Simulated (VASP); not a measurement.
# GaN (F-43m) in VASP: single point with r2SCAN

Aim: the single point of GaN with r2SCAN.

All numbers are computed with VASP 6.6.1; they aren't measurements. Logs are shortened: lines on timing, memory, paths and dates and some standing lists are left out, and cuts for length are marked.

**1. The cell of the first run**

Symmetry: F-43m, No. 216, cubic system. The conventional cell has a = 4.549 Å, b = 4.549 Å, c = 4.549 Å, α = 90.00°, β = 90.00°, γ = 90.00°. Ga (site symmetry -43m) has 4 N at 1.97 Å within 2.6 Å. N (site symmetry -43m) has 4 Ga at 1.97 Å within 2.6 Å.

**2. Single point, r2SCAN**

Contents of POSCAR:

```
GaN
1.0
    0.0000000000      2.2744128246      2.2744128246
    2.2744128246      0.0000000000      2.2744128246
    2.2744128246      2.2744128246      0.0000000000
Ga N
1 1
Direct
    0.0000000000      0.0000000000      0.0000000000
    0.2500000000      0.2500000000      0.2500000000
```

Contents of INCAR.step1:

```
SYSTEM = GaN
ALGO = Normal
EDIFF = 1E-5
ENCUT = 660
GGA = PE
GGA_COMPAT = .False.
ISMEAR = 0
LASPH = .True.
LCHARG = .False.
LREAL = .False.
LWAVE = .True.
NBANDS = 16
NELM = 120
PREC = Accurate
SIGMA = 0.02
```

Contents of INCAR.step2:

```
SYSTEM = GaN
ALGO = Normal
EDIFF = 1E-6
ENCUT = 660
GGA_COMPAT = .False.
ISIF = 2
ISMEAR = 0
ISTART = 1
LASPH = .True.
LCHARG = .False.
LMIXTAU = .True.
LREAL = .False.
LWAVE = .False.
METAGGA = R2SCAN
NBANDS = 16
NELM = 120
PREC = Accurate
SIGMA = 0.02
```

Contents of KPOINTS:

```
k-points
0
Gamma
  10 10 10
  0 0 0
```

Potentials or basis: VASP PAW PBE potentials, release 64 (Ga_d, N).

Command:

```console
$ cat potpaw_PBE.64/Ga_d/POTCAR potpaw_PBE.64/N/POTCAR > POTCAR
$ cp INCAR.step1 INCAR
$ mpirun -np 1 vasp_std > vasp.out
$ cp INCAR.step2 INCAR
$ mpirun -np 1 vasp_std > vasp.out
```

OUTCAR:

```text
SYSTEM = GaN
   EDIFF = 1E-6
   ENCUT = 660
   ISIF = 2
   ISMEAR = 0
   ISTART = 1
   LASPH = .True.
   LREAL = .False.
   METAGGA = R2SCAN
   NELM = 120
   PREC = Accurate

 ion  position               nearest neighbor table
   1  0.000  0.000  0.000-   2 1.97   2 1.97   2 1.97   2 1.97
   2  0.250  0.250  0.250-   1 1.97   1 1.97   1 1.97   1 1.97

  LATTYP: Found a face centered cubic cell.
 ALAT       =     4.5488256492

  Lattice vectors:

 A1 = (   0.0000000000,   2.2744128246,   2.2744128246)
 A2 = (   2.2744128246,   0.0000000000,   2.2744128246)
 A3 = (   2.2744128246,   2.2744128246,   0.0000000000)

Analysis of symmetry for initial positions (statically):
=====================================================================
 Subroutine PRICEL returns:
 Original cell was already a primitive cell.

 Routine SETGRP: Setting up the symmetry group for a
 face centered cubic supercell.

 Subroutine GETGRP returns: Found 24 space group operations
 (whereof 24 operations were pure point group operations)
 out of a pool of 48 trial point group operations.

The static configuration has the point symmetry T_d .

Analysis of symmetry for dynamics (positions and initial velocities):
=====================================================================
 Subroutine PRICEL returns:
 Original cell was already a primitive cell.

 Routine SETGRP: Setting up the symmetry group for a
 face centered cubic supercell.

 Subroutine GETGRP returns: Found 24 space group operations
 (whereof 24 operations were pure point group operations)
 out of a pool of 48 trial point group operations.

The dynamic configuration has the point symmetry T_d .

 Subroutine INISYM returns: Found 24 space group operations
 (whereof 24 operations are pure point group operations),
 and found     1 'primitive' translations

----------------------------------------------------------------------------------------

                                     Primitive cell

  volume of cell :      23.5309

  direct lattice vectors                    reciprocal lattice vectors
     0.000000000  2.274412825  2.274412825    -0.219836959  0.219836959  0.219836959
     2.274412825  0.000000000  2.274412825     0.219836959 -0.219836959  0.219836959
     2.274412825  2.274412825  0.000000000     0.219836959  0.219836959 -0.219836959

  length of vectors
     3.216505463  3.216505463  3.216505463     0.380768783  0.380768783  0.380768783

  position of ions in fractional coordinates (direct lattice)
     0.000000000  0.000000000  0.000000000
     0.250000000  0.250000000  0.250000000

  ion indices of the primitive-cell ions
   primitive index   ion index
                 1           1
                 2           2

----------------------------------------------------------------------------------------

 KPOINTS: k-points

Automatic generation of k-mesh.
 Grid dimensions read from file:
 generate k-points for:   10   10   10

 Generating k-lattice:

  Cartesian coordinates                     Fractional coordinates (reciprocal lattice)
    -0.021983696  0.021983696  0.021983696     0.100000000  0.000000000  0.000000000
     0.021983696 -0.021983696  0.021983696     0.000000000  0.100000000  0.000000000
     0.021983696  0.021983696 -0.021983696     0.000000000  0.000000000  0.100000000

  Length of vectors
     0.038076878  0.038076878  0.038076878

  Shift w.r.t. Gamma in fractional coordinates (k-lattice)
     0.000000000  0.000000000  0.000000000

 Subroutine IBZKPT returns following result:
 ===========================================

 Found     47 irreducible k-points:

 Following reciprocal coordinates:
            Coordinates               Weight
  0.000000  0.000000  0.000000      1.000000
  0.100000  0.000000  0.000000      8.000000
  0.200000  0.000000  0.000000      8.000000
  0.300000  0.000000  0.000000      8.000000
  0.400000  0.000000  0.000000      8.000000
  0.500000  0.000000  0.000000      4.000000
[... 16 lines left out ...]
  0.300000  0.300000  0.000000      6.000000
  0.400000  0.300000  0.000000     24.000000
 [... further k-points ...]
   k-points           NKPTS =     47   k-points in BZ     NKDIM =     47   number of bands    NBANDS=     16
   number of dos      NEDOS =    301   number of ions     NIONS =      2
   total plane-waves  NPLWV =  21952
   dimension x,y,z NGX =    28 NGY =   28 NGZ =   28
   dimension x,y,z NGXF=    56 NGYF=   56 NGZF=   56
   ions per type =               1   1
   NGX,Y,Z   is equivalent  to a cutoff of  14.47, 14.47, 14.47 a.u.
   NGXF,Y,Z  is equivalent  to a cutoff of  28.94, 28.94, 28.94 a.u.
 SYSTEM =  GaN
   PREC   = accura    normal or accurate (medium, high low for compatibility)
   ISTART =      1    job   : 0-new  1-cont  2-samecut
   ICHARG =      0    charge: 1-file 2-atom 10-const
   ISPIN  =      1    spin polarized calculation?
   LNONCOLLINEAR =      F non collinear calculations
   LSORBIT =      F    spin-orbit coupling
   LASPH  =      T    aspherical Exc in radial PAW
   ENCUT  =  660.0 eV  48.51 Ry    6.96 a.u.   6.74  6.74  6.74*2*pi/ulx,y,z
   NELM   =    120;   NELMIN=  2; NELMDL=  0     # of ELM steps
   EDIFF  = 0.1E-05   stopping-criterion for ELM
   LREAL  =      F    real-space projection
   EDIFFG = 0.1E-04   stopping-criterion for IOM
   NSW    =      0    number of steps for IOM
   IBRION =     -1    ionic relax: 0-MD 1-quasi-New 2-CG
   NFREE  =      0    steps in history (QN), initial steepest desc. (CG)
   ISIF   =      2    stress and relaxation
   ISYM   =      2    0-nonsym 1-usesym 2-fastsym
   POTIM  = 0.5000    time-step for ionic-motion
   TEBEG  =    0.0;   TEEND  =   0.0 temperature during run
   PSTRESS=    0.0 pullay stress
   NELECT =      18.0000    total number of electrons
   NUPDOWN=      -1.0000    fix difference up-down
   EMIN   =  10.00;   EMAX   =-10.00  energy-range for DOS
   EFERMI =   0.00;   METHOD = LEGACY
   ISMEAR =     0;   SIGMA  =   0.02  broadening in eV -4-tet -1-fermi 0-gaus
   EFERMI_NEDOS =   21; number of points for ismear=-14 and -15
   IALGO  =     38    algorithm
   IMIX   =      4    mixing-type and parameters
     AMIX     =   0.40;   BMIX     =  1.00
     AMIX_MAG =   1.60;   BMIX_MAG =  1.00
  volume/ion in A,a.u.               =      11.77        79.40
  Fermi-wavevector in a.u.,A,eV,Ry     =   1.497223  2.829340 30.499847  2.241675
  Thomas-Fermi vector in A             =   2.609138
   LORBIT       =      0    0 simple, 1 ext, 2 COOP (PROOUT), +10 PAW based schemes
   METAGGA = R2SCAN    functional components
   LHFCALC =     F    Hartree Fock is set to
   AEXX    =    0.0000 exact exchange contribution
   IVDW    =     0    specifies the selected vdW correction
   LEPSILON=     F    determine dielectric tensor
   LRPA    =     F    only Hartree local field effects (RPA)
 non-spin polarized calculation
 Gauss-broadening in eV      SIGMA  =   0.02
  energy-cutoff  :      660.00
  volume of cell :       23.53
 maximum number of plane-waves:       934
   NGX = 13   NGY = 13   NGZ = 13

 number of electron      18.0000002 magnetization

 Free energy of the ion-electron system (eV)
  ---------------------------------------------------
  ext. energy  EPLUGINS =         0.00000000
  ---------------------------------------------------
  free energy    TOTEN  =       -21.88787052 eV

  energy without entropy =      -21.88787052  energy(sigma->0) =      -21.88787052

 E-fermi :   4.8044     XC(G=0): -12.4715

 val. band max:        4.7196657402   @ k =   0.0000   0.0000   0.0000
 cond. band min:       6.6544046568   @ k =   0.0000   0.0000   0.0000
 fundamental gap:      1.9347389166
 Fermi energy:         4.8043688126

 k-point     1 :       0.0000    0.0000    0.0000
  band No.  band energies     occupation
      1     -11.7762      2.00000
      2      -9.0956      2.00000
      3      -9.0956      2.00000
      4      -9.0956      2.00000
      5      -8.7738      2.00000
      6      -8.7738      2.00000
[... 8 lines left out ...]
     15      24.2231      0.00000
     16      24.2231      0.00000

 k-point     2 :       0.1000    0.0000    0.0000
  band No.  band energies     occupation
      1     -11.6719      2.00000
      2      -9.0825      2.00000
      3      -9.0825      2.00000
      4      -9.0535      2.00000
      5      -8.7749      2.00000
      6      -8.7749      2.00000
[... 8 lines left out ...]
     15      22.8296      0.00000
     16      22.8898      0.00000

 k-point     3 :       0.2000    0.0000    0.0000
  band No.  band energies     occupation
      1     -11.4079      2.00000
      2      -9.0518      2.00000
      3      -9.0518      2.00000
      4      -8.8877      2.00000
      5      -8.7736      2.00000
      6      -8.7736      2.00000
[... 8 lines left out ...]
     15      22.0507      0.00000
     16      22.0507      0.00000

 k-point     4 :       0.3000    0.0000    0.0000
  band No.  band energies     occupation
      1     -11.1199      2.00000
      2      -9.0232      2.00000
      3      -9.0232      2.00000
      4      -8.7617      2.00000
      5      -8.7617      2.00000
      6      -8.5112      2.00000
[... 8 lines left out ...]
     15      22.5656      0.00000
     16      22.5657      0.00000
[... 324 lines left out ...]
 k-point    22 :      -0.2000    0.2000    0.0000
  band No.  band energies     occupation
      1     -11.0313      2.00000
      2      -9.0040      2.00000
      3      -8.9955      2.00000
      4      -8.7935      2.00000
      5      -8.7829      2.00000
      6      -8.3506      2.00000
[... 8 lines left out ...]
     15      22.7418      0.00000
     16      25.9182      0.00000

 k-point    23 :       0.3000    0.3000    0.0000
  band No.  band energies     occupation
      1     -10.9451      2.00000
      2      -8.9288      2.00000
      3      -8.9133      2.00000
      4      -8.9133      2.00000
      5      -8.7259      2.00000
      6      -8.3354      2.00000
[... 8 lines left out ...]
     15      27.2671      0.00000
     16      27.7524      0.00000

 k-point    24 :       0.4000    0.3000    0.0000
  band No.  band energies     occupation
      1     -10.8208      2.00000
      2      -8.9491      2.00000
      3      -8.8794      2.00000
      4      -8.8758      2.00000
      5      -8.7167      2.00000
      6      -7.9232      2.00000
[... 8 lines left out ...]
     15      27.6056      0.00000
     16      27.7228      0.00000

 [... further k-points ...]

------------------------ aborting loop because EDIFF is reached ----------------------------------------

  FORCE on cell =-STRESS in cart. coord.  units (eV):
  Direction    XX          YY          ZZ          XY          YZ          ZX
  --------------------------------------------------------------------------------------
  -------------------------------------------------------------------------------------
  Total       -0.7497251     -0.7497251     -0.7497251      0.0000000      0.0000000      0.0000000
  in kB      -51.0475324    -51.0475324    -51.0475324      0.0000000      0.0000000      0.0000000
  external PRESSURE =     -51.0475324 kB  Pullay stress =       0.0000000 kB

 VOLUME and BASIS-vectors are now :
 -----------------------------------------------------------------------------
  energy-cutoff  :      660.00
  volume of cell :       23.53
      direct lattice vectors                 reciprocal lattice vectors
     0.000000000  2.274412825  2.274412825    -0.219836959  0.219836959  0.219836959
     2.274412825  0.000000000  2.274412825     0.219836959 -0.219836959  0.219836959
     2.274412825  2.274412825  0.000000000     0.219836959  0.219836959 -0.219836959

 POSITION                                       TOTAL-FORCE (eV/Angst)
 -----------------------------------------------------------------------------------
      0.00000      0.00000      0.00000        -0.000000      0.000000      0.000000
      1.13721      1.13721      1.13721         0.000000     -0.000000     -0.000000
 -----------------------------------------------------------------------------------
    total drift:                               -0.000002     -0.000002     -0.000001

  FREE ENERGIE OF THE ION-ELECTRON SYSTEM (eV)
  ---------------------------------------------------
  free  energy   TOTEN  =       -21.8878705240 eV

  energy  without entropy=      -21.8878705240  energy(sigma->0) =      -21.88787052
```

Wall time 2.5 min (1 thread of Intel Xeon 8481C, shared host); peak memory 0.18 GiB.

Results:

```yaml
Free_energy: -21.8879 eV
Pressure: -5.1 GPa
Band_gap_on_the_k_mesh: 1.93 eV
```

Caveat: the cell stands under tension; the PAW data sets were made with another functional, which shifts forces and pressure a little.
